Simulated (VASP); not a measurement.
# SiC (F-43m) in VASP: further runs

Runs on SiC. Level: PBE. Tasks: single point.

All numbers are computed with VASP 6.6.1; they aren't measurements. Logs are shortened: lines on timing, memory, paths and dates and some standing lists are left out, and cuts for length are marked.

### Step 1. The cell of the first run

It takes space group F-43m (No. 216, cubic). The conventional cell has a = 3.821 Å, b = 3.821 Å, c = 3.821 Å, α = 90.00°, β = 90.00°, γ = 90.00°. Si (site symmetry -43m) has 4 C at 1.65 Å within 2.2 Å. Within 2.2 Å of C (site symmetry -43m) lie 4 Si at 1.65 Å.

### Step 2. Single point, PBE

The input, INCAR:

```
PREC = Accurate
ENCUT = 600
EDIFF = 1E-6
ISMEAR = 0
SIGMA = 0.02
LREAL = F
LASPH = T
NELM = 120
ALGO = Normal
ISIF = 2
LWAVE = F
LCHARG = F
GGA = PE
NBANDS = 11
GGA_COMPAT = F
```

The input, KPOINTS:

```
regular mesh
0
Gamma
  16 16 16
```

The input, POSCAR:

```
SiC
1.0
    0.0000000000      1.9106665401      1.9106665401
    1.9106665401      0.0000000000      1.9106665401
    1.9106665401      1.9106665401      0.0000000000
Si C
1 1
Direct
    0.0000000000      0.0000000000      0.0000000000
    0.2500000000      0.2500000000      0.2500000000
```

Potentials or basis: VASP PAW PBE potentials, release 64 (Si, C).

The run is started by

```sh
cat potpaw_PBE.64/Si/POTCAR potpaw_PBE.64/C/POTCAR > POTCAR
mpirun -np 1 vasp_std > vasp.out
```

OUTCAR:

```text
PREC = Accurate
   ENCUT = 600
   EDIFF = 1E-6
   ISMEAR = 0
   LREAL = F
   LASPH = T
   NELM = 120
   ISIF = 2
   GGA = PE

 ion  position               nearest neighbor table
   1  0.000  0.000  0.000-   2 1.65   2 1.65   2 1.65   2 1.65
   2  0.250  0.250  0.250-   1 1.65   1 1.65   1 1.65   1 1.65

  LATTYP: Found a face centered cubic cell.
 ALAT       =     3.8213330802

  Lattice vectors:

 A1 = (   0.0000000000,   1.9106665401,   1.9106665401)
 A2 = (   1.9106665401,   0.0000000000,   1.9106665401)
 A3 = (   1.9106665401,   1.9106665401,   0.0000000000)

Analysis of symmetry for initial positions (statically):
=====================================================================
 Subroutine PRICEL returns:
 Original cell was already a primitive cell.

 Routine SETGRP: Setting up the symmetry group for a
 face centered cubic supercell.

 Subroutine GETGRP returns: Found 24 space group operations
 (whereof 24 operations were pure point group operations)
 out of a pool of 48 trial point group operations.

The static configuration has the point symmetry T_d .

Analysis of symmetry for dynamics (positions and initial velocities):
=====================================================================
 Subroutine PRICEL returns:
 Original cell was already a primitive cell.

 Routine SETGRP: Setting up the symmetry group for a
 face centered cubic supercell.

 Subroutine GETGRP returns: Found 24 space group operations
 (whereof 24 operations were pure point group operations)
 out of a pool of 48 trial point group operations.

The dynamic configuration has the point symmetry T_d .

 Subroutine INISYM returns: Found 24 space group operations
 (whereof 24 operations are pure point group operations),
 and found     1 'primitive' translations

----------------------------------------------------------------------------------------

                                     Primitive cell

  volume of cell :      13.9503

  direct lattice vectors                    reciprocal lattice vectors
     0.000000000  1.910666540  1.910666540    -0.261688782  0.261688782  0.261688782
     1.910666540  0.000000000  1.910666540     0.261688782 -0.261688782  0.261688782
     1.910666540  1.910666540  0.000000000     0.261688782  0.261688782 -0.261688782

  length of vectors
     2.702090534  2.702090534  2.702090534     0.453258266  0.453258266  0.453258266

  position of ions in fractional coordinates (direct lattice)
     0.000000000  0.000000000  0.000000000
     0.250000000  0.250000000  0.250000000

  ion indices of the primitive-cell ions
   primitive index   ion index
                 1           1
                 2           2

----------------------------------------------------------------------------------------

 KPOINTS: regular mesh

Automatic generation of k-mesh.
 Grid dimensions read from file:
 generate k-points for:   16   16   16

 Generating k-lattice:

  Cartesian coordinates                     Fractional coordinates (reciprocal lattice)
    -0.016355549  0.016355549  0.016355549     0.062500000  0.000000000  0.000000000
     0.016355549 -0.016355549  0.016355549     0.000000000  0.062500000  0.000000000
     0.016355549  0.016355549 -0.016355549     0.000000000  0.000000000  0.062500000

  Length of vectors
     0.028328642  0.028328642  0.028328642

  Shift w.r.t. Gamma in fractional coordinates (k-lattice)
     0.000000000  0.000000000  0.000000000

 Subroutine IBZKPT returns following result:
 ===========================================

 Found    145 irreducible k-points:

 Following reciprocal coordinates:
            Coordinates               Weight
  0.000000  0.000000  0.000000      1.000000
  0.062500  0.000000  0.000000      8.000000
  0.125000  0.000000  0.000000      8.000000
  0.187500  0.000000  0.000000      8.000000
  0.250000  0.000000  0.000000      8.000000
  0.312500  0.000000  0.000000      8.000000
[... 16 lines left out ...]
 -0.125000  0.062500  0.000000     24.000000
 -0.062500  0.062500  0.000000     12.000000
 [... further k-points ...]
   k-points           NKPTS =    145   k-points in BZ     NKDIM =    145   number of bands    NBANDS=     11
   number of dos      NEDOS =    301   number of ions     NIONS =      2
   total plane-waves  NPLWV =  13824
   dimension x,y,z NGX =    24 NGY =   24 NGZ =   24
   dimension x,y,z NGXF=    48 NGYF=   48 NGZF=   48
   ions per type =               1   1
   NGX,Y,Z   is equivalent  to a cutoff of  14.77, 14.77, 14.77 a.u.
   NGXF,Y,Z  is equivalent  to a cutoff of  29.53, 29.53, 29.53 a.u.
 SYSTEM =  unknown system
   PREC   = accura    normal or accurate (medium, high low for compatibility)
   ISTART =      0    job   : 0-new  1-cont  2-samecut
   ICHARG =      2    charge: 1-file 2-atom 10-const
   ISPIN  =      1    spin polarized calculation?
   LNONCOLLINEAR =      F non collinear calculations
   LSORBIT =      F    spin-orbit coupling
   LASPH  =      T    aspherical Exc in radial PAW
   ENCUT  =  600.0 eV  44.10 Ry    6.64 a.u.   5.40  5.40  5.40*2*pi/ulx,y,z
   NELM   =    120;   NELMIN=  2; NELMDL= -5     # of ELM steps
   EDIFF  = 0.1E-05   stopping-criterion for ELM
   LREAL  =      F    real-space projection
   EDIFFG = 0.1E-04   stopping-criterion for IOM
   NSW    =      0    number of steps for IOM
   IBRION =     -1    ionic relax: 0-MD 1-quasi-New 2-CG
   NFREE  =      0    steps in history (QN), initial steepest desc. (CG)
   ISIF   =      2    stress and relaxation
   ISYM   =      2    0-nonsym 1-usesym 2-fastsym
   POTIM  = 0.5000    time-step for ionic-motion
   TEBEG  =    0.0;   TEEND  =   0.0 temperature during run
   PSTRESS=    0.0 pullay stress
   NELECT =       8.0000    total number of electrons
   NUPDOWN=      -1.0000    fix difference up-down
   EMIN   =  10.00;   EMAX   =-10.00  energy-range for DOS
   EFERMI =   0.00;   METHOD = LEGACY
   ISMEAR =     0;   SIGMA  =   0.02  broadening in eV -4-tet -1-fermi 0-gaus
   EFERMI_NEDOS =   21; number of points for ismear=-14 and -15
   IALGO  =     38    algorithm
   IMIX   =      4    mixing-type and parameters
     AMIX     =   0.40;   BMIX     =  1.00
     AMIX_MAG =   1.60;   BMIX_MAG =  1.00
  volume/ion in A,a.u.               =       6.98        47.07
  Fermi-wavevector in a.u.,A,eV,Ry     =   1.360118  2.570250 25.169704  1.849921
  Thomas-Fermi vector in A             =   2.486808
   LORBIT       =      0    0 simple, 1 ext, 2 COOP (PROOUT), +10 PAW based schemes
   GGA     = PE    functional components
   LHFCALC =     F    Hartree Fock is set to
   AEXX    =    0.0000 exact exchange contribution
   IVDW    =     0    specifies the selected vdW correction
   LEPSILON=     F    determine dielectric tensor
   LRPA    =     F    only Hartree local field effects (RPA)
 non-spin polarized calculation
 Gauss-broadening in eV      SIGMA  =   0.02
  energy-cutoff  :      600.00
  volume of cell :       13.95
 maximum number of plane-waves:       483
 NGX is ok and might be reduce to    24

 number of electron       8.0000000 magnetization

 Free energy of the ion-electron system (eV)
  ---------------------------------------------------
  ext. energy  EPLUGINS =         0.00000000
  ---------------------------------------------------
  free energy    TOTEN  =       -12.07575195 eV

  energy without entropy =      -12.07575195  energy(sigma->0) =      -12.07575195

 E-fermi :  13.3533     XC(G=0): -13.1676

 val. band max:       13.1860925675   @ k =  -0.0625   0.0625   0.0000
 cond. band min:      14.0698544704   @ k =   0.5000   0.5000   0.0000
 fundamental gap:      0.8837619029
 Fermi energy:        13.3532570582

 k-point     1 :       0.0000    0.0000    0.0000
  band No.  band energies     occupation
      1      -5.6408      2.00000
      2      13.1724      2.00000
      3      13.1724      2.00000
      4      13.1724      2.00000
      5      23.8616      0.00000
      6      23.8616      0.00000
      7      23.8616      0.00000
      8      24.2617      0.00000
      9      30.3155      0.00000
     10      30.3155      0.00000
     11      34.0912      0.00000

 k-point     2 :       0.0625    0.0000    0.0000
  band No.  band energies     occupation
      1      -5.5381      2.00000
      2      12.7200      2.00000
      3      13.1184      2.00000
      4      13.1184      2.00000
      5      23.6878      0.00000
      6      23.9954      0.00000
      7      23.9954      0.00000
      8      24.6441      0.00000
      9      29.6373      0.00000
     10      29.6373      0.00000
     11      33.5731      0.00000

 k-point     3 :       0.1250    0.0000    0.0000
  band No.  band energies     occupation
      1      -5.2306      2.00000
      2      11.5306      2.00000
      3      12.9727      2.00000
      4      12.9727      2.00000
      5      23.4376      0.00000
      6      24.2818      0.00000
      7      24.2818      0.00000
      8      25.3500      0.00000
      9      28.6322      0.00000
     10      28.6322      0.00000
     11      32.8819      0.00000

 k-point     4 :       0.1875    0.0000    0.0000
  band No.  band energies     occupation
      1      -4.7220      2.00000
      2       9.9140      2.00000
      3      12.7739      2.00000
      4      12.7739      2.00000
      5      23.1770      0.00000
      6      24.3356      0.00000
      7      24.3356      0.00000
      8      25.9733      0.00000
      9      28.2852      0.00000
     10      28.2852      0.00000
     11      32.5610      0.00000
[... 239 lines left out ...]
 k-point    22 :      -0.1875    0.0625    0.0000
  band No.  band energies     occupation
      1      -4.4190      2.00000
      2       9.3475      2.00000
      3      12.0222      2.00000
      4      12.9719      2.00000
      5      23.1072      0.00000
      6      24.0915      0.00000
      7      24.4261      0.00000
      8      25.9109      0.00000
      9      27.2331      0.00000
     10      29.9194      0.00000
     11      33.2203      0.00000

 k-point    23 :      -0.1250    0.0625    0.0000
  band No.  band energies     occupation
      1      -4.9925      2.00000
      2      10.9913      2.00000
      3      12.3136      2.00000
      4      13.1300      2.00000
      5      23.3393      0.00000
      6      24.2336      0.00000
      7      24.6385      0.00000
      8      25.4727      0.00000
      9      27.3002      0.00000
     10      29.4395      0.00000
     11      33.5399      0.00000

 k-point    24 :      -0.0625    0.0625    0.0000
  band No.  band energies     occupation
      1      -5.3671      2.00000
      2      12.2129      2.00000
      3      12.6933      2.00000
      4      13.1861      2.00000
      5      23.5114      0.00000
      6      24.0431      0.00000
      7      24.3605      0.00000
      8      25.0429      0.00000
      9      28.3078      0.00000
     10      29.6233      0.00000
     11      34.0743      0.00000

 [... further k-points ...]

------------------------ aborting loop because EDIFF is reached ----------------------------------------

  FORCE on cell =-STRESS in cart. coord.  units (eV):
  Direction    XX          YY          ZZ          XY          YZ          ZX
  --------------------------------------------------------------------------------------
  -------------------------------------------------------------------------------------
  Total       16.3108093     16.3108093     16.3108093      0.0000000      0.0000000      0.0000000
  in kB     1873.2744180   1873.2744180   1873.2744180      0.0000000      0.0000000      0.0000000
  external PRESSURE =    1873.2744180 kB  Pullay stress =       0.0000000 kB

 VOLUME and BASIS-vectors are now :
 -----------------------------------------------------------------------------
  energy-cutoff  :      600.00
  volume of cell :       13.95
      direct lattice vectors                 reciprocal lattice vectors
     0.000000000  1.910666540  1.910666540    -0.261688782  0.261688782  0.261688782
     1.910666540  0.000000000  1.910666540     0.261688782 -0.261688782  0.261688782
     1.910666540  1.910666540  0.000000000     0.261688782  0.261688782 -0.261688782

 POSITION                                       TOTAL-FORCE (eV/Angst)
 -----------------------------------------------------------------------------------
      0.00000      0.00000      0.00000         0.000000      0.000000      0.000000
      0.95533      0.95533      0.95533        -0.000000     -0.000000     -0.000000
 -----------------------------------------------------------------------------------
    total drift:                               -0.000000     -0.000000     -0.000000

  FREE ENERGIE OF THE ION-ELECTRON SYSTEM (eV)
  ---------------------------------------------------
  free  energy   TOTEN  =       -12.0757519521 eV

  energy  without entropy=      -12.0757519521  energy(sigma->0) =      -12.07575195
```

Run time: 19 s. Hardware: 1 thread of Intel Xeon 8481C, shared host; peak memory 0.15 GiB.

What came out:

- Free energy: -12.0758 eV
- Pressure: 187.3 GPa
- Band gap on the k mesh: 0.88 eV (least direct gap 4.79 eV)

Caveat: the cell stands under pressure. A k mesh can miss the band edges.

### Step 3. Single point, PBE

This run uses another cell than the first one, of 6.50 Å³/atom.

The input, INCAR:

```
ALGO = Normal
EDIFF = 1E-6
ENCUT = 600
GGA = PE
GGA_COMPAT = False
ISIF = 2
ISMEAR = 0
LASPH = True
LCHARG = False
LREAL = False
LWAVE = False
NBANDS = 11
NELM = 120
PREC = Accurate
SIGMA = 0.02
```

The input, KPOINTS:

```
k-points
0
Gamma
  16 16 16
```

The input, POSCAR:

```
SiC
1.0
    0.0000000000      1.8660554360      1.8660554360
    1.8660554360      0.0000000000      1.8660554360
    1.8660554360      1.8660554360      0.0000000000
Si C
1 1
Direct
    0.0000000000      0.0000000000      0.0000000000
    0.2500000000      0.2500000000      0.2500000000
```

Potentials or basis: VASP PAW PBE potentials, release 64 (Si, C).

The run is started by

```sh
cat potpaw_PBE.64/Si/POTCAR potpaw_PBE.64/C/POTCAR > POTCAR
mpirun -np 1 vasp_std > vasp.out
```

It took 21 s on 1 thread of Intel Xeon 8481C, shared host; peak memory 0.15 GiB.

The run converged. Its results:

```yaml
Free_energy: -10.7795 eV
Pressure: 249.9 GPa
Band_gap_on_the_k_mesh: 0.78 eV (least direct gap 4.80 eV)
```

Levels at points of the mesh, in eV from the valence-band top:
| k point | band 2 | band 3 | band 4 | band 5 | band 6 | band 7 |
| --- | --- | --- | --- | --- | --- | --- |
| (0.00, 0.00, 0.00) | -0.02 | -0.02 | -0.02 | 11.43 | 11.43 | 11.43 |
| (0.50, 0.00, 0.00) | -11.51 | -1.07 | -1.07 | 9.39 | 9.39 | 10.18 |
| (0.50, 0.50, 0.00) | -9.67 | -4.03 | -4.03 | 0.78 | 6.41 | 20.06 |

Caveat: the cell stands under pressure; semilocal functionals underestimate gaps, and a narrow one can read as zero. A k mesh can miss the band edges.
